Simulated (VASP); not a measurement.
# InSb in VASP: single point with r2SCAN

Aim: the single point of InSb with r2SCAN.

All numbers are computed with VASP 6.6.1; they aren't measurements. Logs are shortened: lines on timing, memory, paths and dates and some standing lists are left out, and cuts for length are marked.

## Step 1: The cell of the first run

The cell holds a slab with vacuum, 2 atoms: a = 4.630 Å, b = 4.630 Å, c = 24.600 Å, α = 90.00°, β = 90.00°, γ = 120.00°.

## Step 2: Single point, r2SCAN

File POSCAR:

```
InSb
1.0
    4.6304323919      0.0000000000      0.0000000000
   -2.3152161959      4.0100720819      0.0000000000
    0.0000000000      0.0000000000     24.6000000000
In Sb
1 1
Direct
    0.3333333333      0.6666666667      0.3187163736
    0.6666666667      0.3333333333      0.3479502931
```

File INCAR.step1:

```
SYSTEM = InSb
  PREC = Accurate
  ENCUT = 440
  ISMEAR = -1
  SIGMA = 0.02
  LREAL = .False.
  LASPH = .True.
  NELM = 120
  LDIPOL = .True.
  IDIPOL = 3
  DIPOL = 0.5 0.5 0.333
  NBANDS = 16
  GGA = PE
  ALGO = Normal
  EDIFF = 1E-5
  LWAVE = .True.
  LCHARG = .False.
  GGA_COMPAT = .False.
  NELMDL = -8
```

File INCAR.step2:

```
SYSTEM = InSb
  PREC = Accurate
  ENCUT = 440
  EDIFF = 1E-6
  ISMEAR = -1
  SIGMA = 0.02
  LREAL = .False.
  LASPH = .True.
  NELM = 120
  ALGO = Normal
  ISIF = 2
  LWAVE = .False.
  LCHARG = .True.
  LDIPOL = .True.
  IDIPOL = 3
  DIPOL = 0.5 0.5 0.333
  METAGGA = R2SCAN
  LMIXTAU = .True.
  LELF = .True.
  LVHAR = .True.
  LVACPOTAV = .True.
  NBANDS = 16
  ISTART = 1
  GGA_COMPAT = .False.
```

File KPOINTS:

```
regular mesh
0
Gamma
  6 6 1
  0 0 0
```

Potentials or basis: VASP PAW PBE potentials, release 64 (In_d, Sb).

Launch:

```
$ cat potpaw_PBE.64/In_d/POTCAR potpaw_PBE.64/Sb/POTCAR > POTCAR
$ cp INCAR.step1 INCAR
$ mpirun -np 1 vasp_std > vasp.out
$ cp INCAR.step2 INCAR
$ mpirun -np 1 vasp_std > vasp.out
```

OUTCAR:

```text
SYSTEM = InSb
   PREC = Accurate
   ENCUT = 440
   EDIFF = 1E-6
   ISMEAR = -1
   LREAL = .False.
   LASPH = .True.
   NELM = 120
   ISIF = 2
   METAGGA = R2SCAN
   ISTART = 1

 ion  position               nearest neighbor table
   1  0.333  0.667  0.319-   2 2.77   2 2.77   2 2.77
   2  0.667  0.333  0.348-   1 2.77   1 2.77   1 2.77

  LATTYP: Found a hexagonal cell.
 ALAT       =     4.6304323919
 C/A-ratio  =     5.3126787993

  Lattice vectors:

 A1 = (   4.6304323919,   0.0000000000,   0.0000000000)
 A2 = (  -2.3152161959,   4.0100720819,   0.0000000000)
 A3 = (   0.0000000000,   0.0000000000,  24.6000000000)

Analysis of symmetry for initial positions (statically):
=====================================================================
 Subroutine PRICEL returns:
 Original cell was already a primitive cell.

 Routine SETGRP: Setting up the symmetry group for a
 hexagonal supercell.

 Subroutine GETGRP returns: Found  6 space group operations
 (whereof  6 operations were pure point group operations)
 out of a pool of 24 trial point group operations.

The static configuration has the point symmetry C_3v.

Analysis of symmetry for dynamics (positions and initial velocities):
=====================================================================
 Subroutine PRICEL returns:
 Original cell was already a primitive cell.

 Routine SETGRP: Setting up the symmetry group for a
 hexagonal supercell.

 Subroutine GETGRP returns: Found  6 space group operations
 (whereof  6 operations were pure point group operations)
 out of a pool of 24 trial point group operations.

The dynamic configuration has the point symmetry C_3v.

 Subroutine INISYM returns: Found  6 space group operations
 (whereof  6 operations are pure point group operations),
 and found     1 'primitive' translations

----------------------------------------------------------------------------------------

                                     Primitive cell

  volume of cell :     456.7818

  direct lattice vectors                    reciprocal lattice vectors
     4.630432392  0.000000000  0.000000000     0.215962553  0.124686038  0.000000000
    -2.315216196  4.010072082  0.000000000     0.000000000  0.249372076  0.000000000
     0.000000000  0.000000000 24.600000000     0.000000000  0.000000000  0.040650407

  length of vectors
     4.630432392  4.630432392 24.600000000     0.249372076  0.249372076  0.040650407

  position of ions in fractional coordinates (direct lattice)
     0.333333333  0.666666667  0.318716374
     0.666666667  0.333333333  0.347950293

  ion indices of the primitive-cell ions
   primitive index   ion index
                 1           1
                 2           2

----------------------------------------------------------------------------------------

 KPOINTS: regular mesh

Automatic generation of k-mesh.
 Grid dimensions read from file:
 generate k-points for:    6    6    1

 Generating k-lattice:

  Cartesian coordinates                     Fractional coordinates (reciprocal lattice)
     0.035993759  0.020781006  0.000000000     0.166666667  0.000000000  0.000000000
     0.000000000  0.041562013  0.000000000     0.000000000  0.166666667  0.000000000
     0.000000000  0.000000000  0.040650407     0.000000000  0.000000000  1.000000000

  Length of vectors
     0.041562013  0.041562013  0.040650407

  Shift w.r.t. Gamma in fractional coordinates (k-lattice)
     0.000000000  0.000000000  0.000000000

 Subroutine IBZKPT returns following result:
 ===========================================

 Found      7 irreducible k-points:

 Following reciprocal coordinates:
            Coordinates               Weight
  0.000000  0.000000  0.000000      1.000000
  0.166667  0.000000  0.000000      6.000000
  0.333333  0.000000  0.000000      6.000000
  0.500000  0.000000  0.000000      3.000000
  0.166667  0.166667  0.000000      6.000000
  0.333333  0.166667  0.000000     12.000000
  0.333333  0.333333  0.000000      2.000000
   k-points           NKPTS =      7   k-points in BZ     NKDIM =      7   number of bands    NBANDS=     16
   number of dos      NEDOS =    301   number of ions     NIONS =      2
   total plane-waves  NPLWV = 172032
   dimension x,y,z NGX =    32 NGY =   32 NGZ =  168
   dimension x,y,z NGXF=    64 NGYF=   64 NGZF=  336
   ions per type =               1   1
   NGX,Y,Z   is equivalent  to a cutoff of  11.49, 11.49, 11.35 a.u.
   NGXF,Y,Z  is equivalent  to a cutoff of  22.98, 22.98, 22.71 a.u.
 SYSTEM =  InSb
   PREC   = accura    normal or accurate (medium, high low for compatibility)
   ISTART =      1    job   : 0-new  1-cont  2-samecut
   ICHARG =      0    charge: 1-file 2-atom 10-const
   ISPIN  =      1    spin polarized calculation?
   LNONCOLLINEAR =      F non collinear calculations
   LSORBIT =      F    spin-orbit coupling
   LASPH  =      T    aspherical Exc in radial PAW
   ENCUT  =  440.0 eV  32.34 Ry    5.69 a.u.   7.92  7.92 42.07*2*pi/ulx,y,z
   NELM   =    120;   NELMIN=  2; NELMDL=  0     # of ELM steps
   EDIFF  = 0.1E-05   stopping-criterion for ELM
   LREAL  =      F    real-space projection
   EDIFFG = 0.1E-04   stopping-criterion for IOM
   NSW    =      0    number of steps for IOM
   IBRION =     -1    ionic relax: 0-MD 1-quasi-New 2-CG
   NFREE  =      0    steps in history (QN), initial steepest desc. (CG)
   ISIF   =      2    stress and relaxation
   ISYM   =      2    0-nonsym 1-usesym 2-fastsym
   POTIM  = 0.5000    time-step for ionic-motion
   TEBEG  =    0.0;   TEEND  =   0.0 temperature during run
   PSTRESS=    0.0 pullay stress
   NELECT =      18.0000    total number of electrons
   NUPDOWN=      -1.0000    fix difference up-down
   EMIN   =  10.00;   EMAX   =-10.00  energy-range for DOS
   EFERMI =   0.00;   METHOD = LEGACY
   ISMEAR =    -1;   SIGMA  =   0.02  broadening in eV -4-tet -1-fermi 0-gaus
   EFERMI_NEDOS =   21; number of points for ismear=-14 and -15
   IALGO  =     38    algorithm
   IMIX   =      4    mixing-type and parameters
     AMIX     =   0.40;   BMIX     =  1.00
     AMIX_MAG =   1.60;   BMIX_MAG =  1.00
  volume/ion in A,a.u.               =     228.39      1541.26
  Fermi-wavevector in a.u.,A,eV,Ry     =   0.557095  1.052757  4.222636  0.310355
  Thomas-Fermi vector in A             =   1.591544
   LORBIT       =      0    0 simple, 1 ext, 2 COOP (PROOUT), +10 PAW based schemes
   METAGGA = R2SCAN    functional components
   LHFCALC =     F    Hartree Fock is set to
   AEXX    =    0.0000 exact exchange contribution
   IVDW    =     0    specifies the selected vdW correction
   LEPSILON=     F    determine dielectric tensor
   LRPA    =     F    only Hartree local field effects (RPA)
 non-spin polarized calculation
  energy-cutoff  :      440.00
  volume of cell :      456.78
 maximum number of plane-waves:      9666
 NGX is ok and might be reduce to    32
   NGX = 15   NGY = 15   NGZ = 85

 number of electron      17.9999989 magnetization

 dipolmoment           0.000000      0.000000      0.077162 electrons x Angstroem

 Free energy of the ion-electron system (eV)
  ---------------------------------------------------
  ext. energy  EPLUGINS =         0.00000000
  ---------------------------------------------------
  free energy    TOTEN  =       -47.84313241 eV

  energy without entropy =      -47.84313241  energy(sigma->0) =      -47.84313241

 E-fermi :  -3.1411     XC(G=0):  -1.7579

 val. band max:       -3.6351798987   @ k =   0.0000   0.0000   0.0000
 cond. band min:      -2.5466728252   @ k =   0.0000   0.0000   0.0000
 fundamental gap:      1.0885070735
 Fermi energy:        -3.1411318775

 k-point     1 :       0.0000    0.0000    0.0000
  band No.  band energies     occupation
      1     -18.3472      2.00000
      2     -18.2728      2.00000
      3     -18.2728      2.00000
      4     -18.1930      2.00000
      5     -18.1930      2.00000
      6     -13.3090      2.00000
      7      -5.8358      2.00000
      8      -3.6352      2.00000
      9      -3.6352      2.00000
     10      -2.5467      0.00000
     11      -0.2845      0.00000
     12       0.8337      0.00000
     13       0.8337      0.00000
     14       1.2369      0.00000
     15       1.6650      0.00000
     16       2.0447      0.00000

 k-point     2 :       0.1667    0.0000    0.0000
  band No.  band energies     occupation
      1     -18.3418      2.00000
      2     -18.2790      2.00000
      3     -18.2705      2.00000
      4     -18.1956      2.00000
      5     -18.1871      2.00000
      6     -13.0908      2.00000
      7      -6.2918      2.00000
      8      -4.7606      2.00000
      9      -4.0375      2.00000
     10      -1.3611      0.00000
     11      -0.2272      0.00000
     12       0.8877      0.00000
     13       1.4813      0.00000
     14       1.6367      0.00000
     15       1.9189      0.00000
     16       2.0867      0.00000

 k-point     3 :       0.3333    0.0000    0.0000
  band No.  band energies     occupation
      1     -18.3339      2.00000
      2     -18.2886      2.00000
      3     -18.2673      2.00000
      4     -18.2009      2.00000
      5     -18.1738      2.00000
      6     -12.5232      2.00000
      7      -7.9096      2.00000
      8      -4.6393      2.00000
      9      -4.5020      2.00000
     10      -1.6055      0.00000
     11      -0.6465      0.00000
     12       1.6286      0.00000
     13       2.3221      0.00000
     14       2.6703      0.00000
     15       3.0321      0.00000
     16       3.1866      0.00000

 k-point     4 :       0.5000    0.0000    0.0000
  band No.  band energies     occupation
      1     -18.3325      2.00000
      2     -18.2910      2.00000
      3     -18.2663      2.00000
      4     -18.2035      2.00000
      5     -18.1665      2.00000
      6     -12.1054      2.00000
      7      -8.7754      2.00000
      8      -4.8834      2.00000
      9      -4.0853      2.00000
     10      -2.0478      0.00000
     11      -0.9892      0.00000
     12       2.2240      0.00000
     13       3.0571      0.00000
     14       3.4083      0.00000
     15       3.5252      0.00000
     16       3.6567      0.00000

 k-point     5 :       0.1667    0.1667    0.0000
  band No.  band energies     occupation
      1     -18.3342      2.00000
      2     -18.2872      2.00000
      3     -18.2684      2.00000
      4     -18.1989      2.00000
      5     -18.1782      2.00000
      6     -12.6910      2.00000
      7      -7.4122      2.00000
      8      -4.8688      2.00000
      9      -4.5959      2.00000
     10      -1.0613      0.00000
     11       0.1878      0.00000
     12       0.8440      0.00000
     13       1.8528      0.00000
     14       2.1938      0.00000
     15       2.3961      0.00000
     16       2.7395      0.00000

 k-point     6 :       0.3333    0.1667    0.0000
  band No.  band energies     occupation
      1     -18.3278      2.00000
      2     -18.2931      2.00000
      3     -18.2678      2.00000
      4     -18.2019      2.00000
      5     -18.1692      2.00000
      6     -12.1256      2.00000
      7      -8.5882      2.00000
      8      -5.5606      2.00000
      9      -4.0005      2.00000
     10      -1.7639      0.00000
     11       0.1981      0.00000
     12       1.9141      0.00000
     13       2.2918      0.00000
     14       3.0558      0.00000
     15       3.3334      0.00000
     16       3.5207      0.00000

 k-point     7 :       0.3333    0.3333    0.0000
  band No.  band energies     occupation
      1     -18.3212      2.00000
      2     -18.2972      2.00000
      3     -18.2689      2.00000
      4     -18.2016      2.00000
      5     -18.1686      2.00000
      6     -11.8795      2.00000
      7      -8.8677      2.00000
      8      -6.1539      2.00000
      9      -3.6460      2.00000
     10      -2.0321      0.00000
     11       1.3380      0.00000
     12       2.0621      0.00000
     13       2.7574      0.00000
     14       3.4319      0.00000
     15       3.5204      0.00000
     16       3.6684      0.00000

------------------------ aborting loop because EDIFF is reached ----------------------------------------

  FORCE on cell =-STRESS in cart. coord.  units (eV):
  Direction    XX          YY          ZZ          XY          YZ          ZX
  --------------------------------------------------------------------------------------
  -------------------------------------------------------------------------------------
  Total       -0.0074928     -0.0074928      0.0064754     -0.0000000      0.0000000     -0.0000000
  in kB       -0.0262814     -0.0262814      0.0227127     -0.0000000      0.0000000     -0.0000000
  external PRESSURE =      -0.0099500 kB  Pullay stress =       0.0000000 kB

 VOLUME and BASIS-vectors are now :
 -----------------------------------------------------------------------------
  energy-cutoff  :      440.00
  volume of cell :      456.78
      direct lattice vectors                 reciprocal lattice vectors
     4.630432392  0.000000000  0.000000000     0.215962553  0.124686038  0.000000000
    -2.315216196  4.010072082  0.000000000     0.000000000  0.249372076  0.000000000
     0.000000000  0.000000000 24.600000000     0.000000000  0.000000000  0.040650407

 POSITION                                       TOTAL-FORCE (eV/Angst)
 -----------------------------------------------------------------------------------
     -0.00000      2.67338      7.84042        -0.000000     -0.000000     -0.000937
      2.31522      1.33669      8.55958         0.000000      0.000000      0.000937
 -----------------------------------------------------------------------------------
    total drift:                               -0.000000      0.000000      0.002513

  FREE ENERGIE OF THE ION-ELECTRON SYSTEM (eV)
  ---------------------------------------------------
  free  energy   TOTEN  =       -47.8431324126 eV

  energy  without entropy=      -47.8431324126  energy(sigma->0) =      -47.84313241

 vacuum level on the upper side and lower side of the slab         1.779         1.027
```

It took 4.1 min on 1 thread of Intel Xeon (Emerald Rapids), shared host; peak memory 0.48 GiB.

What came out:

| Quantity | Value |
| --- | --- |
| Free energy | -47.8431 eV |
| Band gap on the k mesh | 1.09 eV |

Caveat: the PAW data sets were made with another functional, which shifts forces and pressure a little; spin-orbit coupling is left out, which moves the levels of the heavy elements.
